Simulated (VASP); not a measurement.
A run of VASP 6.6.1 is set up as follows.

Contents of INCAR:

```
PREC = Accurate
ENCUT = 520
EDIFF = 1E-7
ISMEAR = 0
SIGMA = 0.02
LREAL = False
LASPH = True
NELM = 80
ALGO = Normal
ISIF = 2
LWAVE = False
LCHARG = False
GGA = PS
NBANDS = 49
```

KPOINTS

```
regular mesh
0
Gamma
  12 12 2
```

POSCAR

```
WS2
1.0
    3.2416969492      0.0000000000      0.0000000000
   -1.6208484746      2.8073919094      0.0000000000
    0.0000000000      0.0000000000     19.7295973081
W S
3 6
Direct
    0.6666666667      0.3333333333      0.3326571800
    0.3333333333      0.6666666667      0.6659905133
    0.0000000000      0.0000000000      0.9993238467
    0.3333333333      0.6666666667      0.2548864016
    0.6666666667      0.3333333333      0.0770897517
    0.0000000000      0.0000000000      0.5882197349
    0.3333333333      0.6666666667      0.4104230850
    0.6666666667      0.3333333333      0.9215530683
    0.0000000000      0.0000000000      0.7437564184
```

Potentials or basis: VASP PAW PBE potentials, release 64 (W_sv, S).

Run with:

```sh
$ cat potpaw_PBE.64/W_sv/POTCAR potpaw_PBE.64/S/POTCAR > POTCAR
$ mpirun -np 1 vasp_std > vasp.out
```

**Question.** Estimate the pressure.

**Answer.** -5.1 GPa.

**Question.** Predict the largest force.

**Answer.** 0.020 eV/Å.

Stress tensor (GPa, compression positive):
```
-7.57  0.00  0.00
 0.00 -7.57  0.00
 0.00  0.00 -0.29
```

Caveat: the cell differs from its parent crystal (equal strain along all axes, cell held: +3.0 %, then relaxed in part); the stress differs along the axes, from -8 to -0 GPa; the PAW data sets were made with another functional, which shifts forces and pressure a little; this functional lacks dispersion, which binds layers or chains, so the pressure and a relaxed spacing across them are unreliable.

The PBEsol single point behind this (9 atoms in its input) took 3.3 min (wall time) on one MPI rank of Intel Xeon 6975P-C (Granite Rapids). The host was shared with other jobs, which can slow a run.
